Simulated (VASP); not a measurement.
# Te2Pt in VASP: single point with PBE

Aim: the single point of Te2Pt with PBE.

All numbers are computed with VASP 6.6.1; they aren't measurements. Logs are shortened: lines on timing, memory, paths and dates and some standing lists are left out, and cuts for length are marked.

## Step 1: The cell of the first run

The cell holds a slab with vacuum, 3 atoms: a = 3.983 Å, b = 3.983 Å, c = 30.527 Å, α = 90.00°, β = 90.00°, γ = 120.00°.

## Step 2: Single point, PBE

The input, INCAR:

```
PREC     = Accurate       # precision mode
ENCUT    = 400            # plane-wave cutoff, eV
EDIFF    = 1E-6           # SCF threshold, eV
ISMEAR   = 0              # smearing method
SIGMA    = 0.01           # smearing width, eV
LREAL    = False          # projectors in reciprocal space
LASPH    = True           # aspherical terms in the spheres
NELM     = 120            # most SCF steps
ALGO     = Normal         # electronic algorithm
ISIF     = 2              # what is computed and relaxed
LWAVE    = False          # write WAVECAR
LCHARG   = False          # write CHGCAR
LDIPOL   = True         
IDIPOL   = 3            
DIPOL    = 0.5 0.5 0.295
GGA      = PE             # functional
NBANDS   = 18             # bands
GGA_COMPAT= False        
NELMDL   = -8
```

The input, KPOINTS:

```
Automatic mesh
0
Gamma
  6 6 1
```

The input, POSCAR:

```
Te2Pt
1.0
    3.9833960596      0.0000000000      0.0000000000
   -1.9916980298      3.4497221809      0.0000000000
    0.0000000000      0.0000000000     30.5265875296
Pt Te
1 2
Direct
    0.0000000000      0.0000000000      0.2948249617
    0.3333333333      0.6666666667      0.3405992394
    0.6666666667      0.3333333333      0.2490506840
```

Potentials or basis: VASP PAW PBE potentials, release 64 (Pt, Te).

On the command line:

```sh
> cat potpaw_PBE.64/Pt/POTCAR potpaw_PBE.64/Te/POTCAR > POTCAR
> mpirun -np 1 vasp_std > vasp.out
```

OUTCAR:

```text
PREC = Accurate
   ENCUT = 400
   EDIFF = 1E-6
   ISMEAR = 0
   LREAL = False
   LASPH = True
   NELM = 120
   ISIF = 2
   GGA = PE
   NELMDL = -8

 ion  position               nearest neighbor table
   1  0.000  0.000  0.295-   2 2.69   3 2.69   2 2.69   3 2.69   2 2.69   3 2.69
   2  0.333  0.667  0.341-   1 2.69   1 2.69   1 2.69   3 3.62   3 3.62   3 3.62
   3  0.667  0.333  0.249-   1 2.69   1 2.69   1 2.69   2 3.62   2 3.62   2 3.62

  LATTYP: Found a hexagonal cell.
 ALAT       =     3.9833960596
 C/A-ratio  =     7.6634577815

  Lattice vectors:

 A1 = (   3.9833960596,   0.0000000000,   0.0000000000)
 A2 = (  -1.9916980298,   3.4497221809,   0.0000000000)
 A3 = (   0.0000000000,   0.0000000000,  30.5265875296)

Analysis of symmetry for initial positions (statically):
=====================================================================
 Subroutine PRICEL returns:
 Original cell was already a primitive cell.

 Routine SETGRP: Setting up the symmetry group for a
 hexagonal supercell.

 Subroutine GETGRP returns: Found 12 space group operations
 (whereof  6 operations were pure point group operations)
 out of a pool of 24 trial point group operations.

The static configuration has the point symmetry C_3v.
 The point group associated with its full space group is D_3d.

Analysis of symmetry for dynamics (positions and initial velocities):
=====================================================================
 Subroutine PRICEL returns:
 Original cell was already a primitive cell.

 Routine SETGRP: Setting up the symmetry group for a
 hexagonal supercell.

 Subroutine GETGRP returns: Found 12 space group operations
 (whereof  6 operations were pure point group operations)
 out of a pool of 24 trial point group operations.

The dynamic configuration has the point symmetry C_3v.
 The point group associated with its full space group is D_3d.

 Subroutine INISYM returns: Found 12 space group operations
 (whereof  6 operations are pure point group operations),
 and found     1 'primitive' translations

----------------------------------------------------------------------------------------

                                     Primitive cell

  volume of cell :     419.4845

  direct lattice vectors                    reciprocal lattice vectors
     3.983396060  0.000000000  0.000000000     0.251042072  0.144939208  0.000000000
    -1.991698030  3.449722181  0.000000000     0.000000000  0.289878416  0.000000000
     0.000000000  0.000000000 30.526587530     0.000000000  0.000000000  0.032758329

  length of vectors
     3.983396060  3.983396060 30.526587530     0.289878416  0.289878416  0.032758329

  position of ions in fractional coordinates (direct lattice)
     0.000000000  0.000000000  0.294824962
     0.333333333  0.666666667  0.340599239
     0.666666667  0.333333333  0.249050684

  ion indices of the primitive-cell ions
   primitive index   ion index
                 1           1
                 2           2
                 3           3

----------------------------------------------------------------------------------------

 KPOINTS: Automatic mesh

Automatic generation of k-mesh.
 Grid dimensions read from file:
 generate k-points for:    6    6    1

 Generating k-lattice:

  Cartesian coordinates                     Fractional coordinates (reciprocal lattice)
     0.041840345  0.024156535  0.000000000     0.166666667  0.000000000  0.000000000
     0.000000000  0.048313069  0.000000000     0.000000000  0.166666667  0.000000000
     0.000000000  0.000000000  0.032758329     0.000000000  0.000000000  1.000000000

  Length of vectors
     0.048313069  0.048313069  0.032758329

  Shift w.r.t. Gamma in fractional coordinates (k-lattice)
     0.000000000  0.000000000  0.000000000

 Subroutine IBZKPT returns following result:
 ===========================================

 Found      7 irreducible k-points:

 Following reciprocal coordinates:
            Coordinates               Weight
  0.000000  0.000000  0.000000      1.000000
  0.166667  0.000000  0.000000      6.000000
  0.333333 -0.000000  0.000000      6.000000
  0.500000  0.000000  0.000000      3.000000
  0.166667  0.166667  0.000000      6.000000
  0.333333  0.166667  0.000000     12.000000
  0.333333  0.333333  0.000000      2.000000
   k-points           NKPTS =      7   k-points in BZ     NKDIM =      7   number of bands    NBANDS=     18
   number of dos      NEDOS =    301   number of ions     NIONS =      3
   total plane-waves  NPLWV = 156800
   dimension x,y,z NGX =    28 NGY =   28 NGZ =  200
   dimension x,y,z NGXF=    56 NGYF=   56 NGZF=  400
   ions per type =               1   2
   NGX,Y,Z   is equivalent  to a cutoff of  11.69, 11.69, 10.89 a.u.
   NGXF,Y,Z  is equivalent  to a cutoff of  23.37, 23.37, 21.78 a.u.
 SYSTEM =  unknown system
   PREC   = accura    normal or accurate (medium, high low for compatibility)
   ISTART =      0    job   : 0-new  1-cont  2-samecut
   ICHARG =      2    charge: 1-file 2-atom 10-const
   ISPIN  =      1    spin polarized calculation?
   LNONCOLLINEAR =      F non collinear calculations
   LSORBIT =      F    spin-orbit coupling
   LASPH  =      T    aspherical Exc in radial PAW
   ENCUT  =  400.0 eV  29.40 Ry    5.42 a.u.   6.50  6.50 49.78*2*pi/ulx,y,z
   NELM   =    120;   NELMIN=  2; NELMDL= -8     # of ELM steps
   EDIFF  = 0.1E-05   stopping-criterion for ELM
   LREAL  =      F    real-space projection
   EDIFFG = 0.1E-04   stopping-criterion for IOM
   NSW    =      0    number of steps for IOM
   IBRION =     -1    ionic relax: 0-MD 1-quasi-New 2-CG
   NFREE  =      0    steps in history (QN), initial steepest desc. (CG)
   ISIF   =      2    stress and relaxation
   ISYM   =      2    0-nonsym 1-usesym 2-fastsym
   POTIM  = 0.5000    time-step for ionic-motion
   TEBEG  =    0.0;   TEEND  =   0.0 temperature during run
   PSTRESS=    0.0 pullay stress
   NELECT =      22.0000    total number of electrons
   NUPDOWN=      -1.0000    fix difference up-down
   EMIN   =  10.00;   EMAX   =-10.00  energy-range for DOS
   EFERMI =   0.00;   METHOD = LEGACY
   ISMEAR =     0;   SIGMA  =   0.01  broadening in eV -4-tet -1-fermi 0-gaus
   EFERMI_NEDOS =   21; number of points for ismear=-14 and -15
   IALGO  =     38    algorithm
   IMIX   =      4    mixing-type and parameters
     AMIX     =   0.40;   BMIX     =  1.00
     AMIX_MAG =   1.60;   BMIX_MAG =  1.00
  volume/ion in A,a.u.               =     139.83       943.61
  Fermi-wavevector in a.u.,A,eV,Ry     =   0.612788  1.158002  5.109116  0.375509
  Thomas-Fermi vector in A             =   1.669203
   LORBIT       =      0    0 simple, 1 ext, 2 COOP (PROOUT), +10 PAW based schemes
   GGA     = PE    functional components
   LHFCALC =     F    Hartree Fock is set to
   AEXX    =    0.0000 exact exchange contribution
   IVDW    =     0    specifies the selected vdW correction
   LEPSILON=     F    determine dielectric tensor
   LRPA    =     F    only Hartree local field effects (RPA)
 non-spin polarized calculation
 Gauss-broadening in eV      SIGMA  =   0.01
  energy-cutoff  :      400.00
  volume of cell :      419.48
 maximum number of plane-waves:      7707
 NGX is ok and might be reduce to    28
   NGX = 13   NGY = 13   NGZ = 99

 dipolmoment           0.000000      0.000000      0.000000 electrons x Angstroem

 number of electron      21.9999998 magnetization

 dipolmoment           0.000000      0.000000     -0.000000 electrons x Angstroem

 Free energy of the ion-electron system (eV)
  ---------------------------------------------------
  ext. energy  EPLUGINS =         0.00000000
  ---------------------------------------------------
  free energy    TOTEN  =       -13.46978956 eV

  energy without entropy =      -13.46978956  energy(sigma->0) =      -13.46978956

 E-fermi :  -2.3972     XC(G=0):  -2.3373

 val. band max:       -2.4479005779   @ k =   0.0000   0.0000   0.0000
 cond. band min:      -1.4844071683   @ k =   0.1667   0.0000   0.0000
 fundamental gap:      0.9634934096
 Fermi energy:        -2.3972300249

 k-point     1 :       0.0000    0.0000    0.0000
  band No.  band energies     occupation
      1     -15.3916      2.00000
      2     -13.4008      2.00000
      3      -7.6400      2.00000
      4      -7.5981      2.00000
      5      -7.5981      2.00000
      6      -5.8629      2.00000
[... 10 lines left out ...]
     17       2.2843      0.00000
     18       2.7473      0.00000

 k-point     2 :       0.1667    0.0000    0.0000
  band No.  band energies     occupation
      1     -15.0931      2.00000
      2     -13.3889      2.00000
      3      -7.6612      2.00000
      4      -7.4618      2.00000
      5      -7.3852      2.00000
      6      -6.1703      2.00000
[... 10 lines left out ...]
     17       2.6691      0.00000
     18       2.9204      0.00000

 k-point     3 :       0.3333   -0.0000    0.0000
  band No.  band energies     occupation
      1     -14.3312      2.00000
      2     -13.4022      2.00000
      3      -7.9522      2.00000
      4      -7.2551      2.00000
      5      -7.1987      2.00000
      6      -6.5923      2.00000
[... 10 lines left out ...]
     17       3.3463      0.00000
     18       3.7389      0.00000

 k-point     4 :       0.5000    0.0000    0.0000
  band No.  band energies     occupation
      1     -13.6759      2.00000
      2     -13.5647      2.00000
      3      -8.7218      2.00000
      4      -7.2248      2.00000
      5      -6.6667      2.00000
      6      -6.5221      2.00000
[... 10 lines left out ...]
     17       3.9086      0.00000
     18       4.7550      0.00000

 k-point     5 :       0.1667    0.1667    0.0000
  band No.  band energies     occupation
      1     -14.5577      2.00000
      2     -13.3858      2.00000
      3      -7.6050      2.00000
      4      -7.4216      2.00000
      5      -7.0982      2.00000
      6      -6.4841      2.00000
[... 10 lines left out ...]
     17       3.3801      0.00000
     18       3.5295      0.00000

 k-point     6 :       0.3333    0.1667    0.0000
  band No.  band energies     occupation
      1     -13.8063      2.00000
      2     -13.4417      2.00000
      3      -8.2955      2.00000
      4      -7.4174      2.00000
      5      -6.9100      2.00000
      6      -6.3489      2.00000
[... 10 lines left out ...]
     17       4.3203      0.00000
     18       4.4762      0.00000

 k-point     7 :       0.3333    0.3333    0.0000
  band No.  band energies     occupation
      1     -13.4791      2.00000
      2     -13.4791      2.00000
      3      -8.1317      2.00000
      4      -7.5096      2.00000
      5      -7.5096      2.00000
      6      -6.1942      2.00000
[... 10 lines left out ...]
     17       4.7086      0.00000
     18       5.0211      0.00000

------------------------ aborting loop because EDIFF is reached ----------------------------------------

 vacuum level on the upper side and lower side of the slab       (xc-potential included)        -0.006        -0.006

  FORCE on cell =-STRESS in cart. coord.  units (eV):
  Direction    XX          YY          ZZ          XY          YZ          ZX
  --------------------------------------------------------------------------------------
  -------------------------------------------------------------------------------------
  Total        0.9594927      0.9594927      0.3084222      0.0000000      0.0000000     -0.0000000
  in kB        3.6646829      3.6646829      1.1779867      0.0000000      0.0000000     -0.0000000
  external PRESSURE =       2.8357842 kB  Pullay stress =       0.0000000 kB

 VOLUME and BASIS-vectors are now :
 -----------------------------------------------------------------------------
  energy-cutoff  :      400.00
  volume of cell :      419.48
      direct lattice vectors                 reciprocal lattice vectors
     3.983396060  0.000000000  0.000000000     0.251042072  0.144939208  0.000000000
    -1.991698030  3.449722181  0.000000000     0.000000000  0.289878416  0.000000000
     0.000000000  0.000000000 30.526587530     0.000000000  0.000000000  0.032758329

 POSITION                                       TOTAL-FORCE (eV/Angst)
 -----------------------------------------------------------------------------------
      0.00000      0.00000      9.00000        -0.000000     -0.000000     -0.000000
     -0.00000      2.29981     10.39733         0.000000     -0.000000      0.117827
      1.99170      1.14991      7.60267        -0.000000      0.000000     -0.117827
 -----------------------------------------------------------------------------------
    total drift:                               -0.000000     -0.000000     -0.000005

  FREE ENERGIE OF THE ION-ELECTRON SYSTEM (eV)
  ---------------------------------------------------
  free  energy   TOTEN  =       -13.4697895566 eV

  energy  without entropy=      -13.4697895566  energy(sigma->0) =      -13.46978956

 vacuum level on the upper side and lower side of the slab         2.266         2.266
```

It took 98 s on 1 thread of Intel Xeon 8481C, shared host; peak memory 0.4 GiB.

Results:

```
Free energy            : -13.4698 eV
Largest force          : 0.118 eV/Å
Band gap on the k mesh : 0.96 eV (least direct gap 1.26 eV)
```

Forces on the atoms (eV/Å):
```
Pt   0.000  0.000  0.000
Te   0.000  0.000  0.118
Te   0.000  0.000 -0.118
```

Caveat: spin-orbit coupling is left out, which moves the levels of the heavy elements.
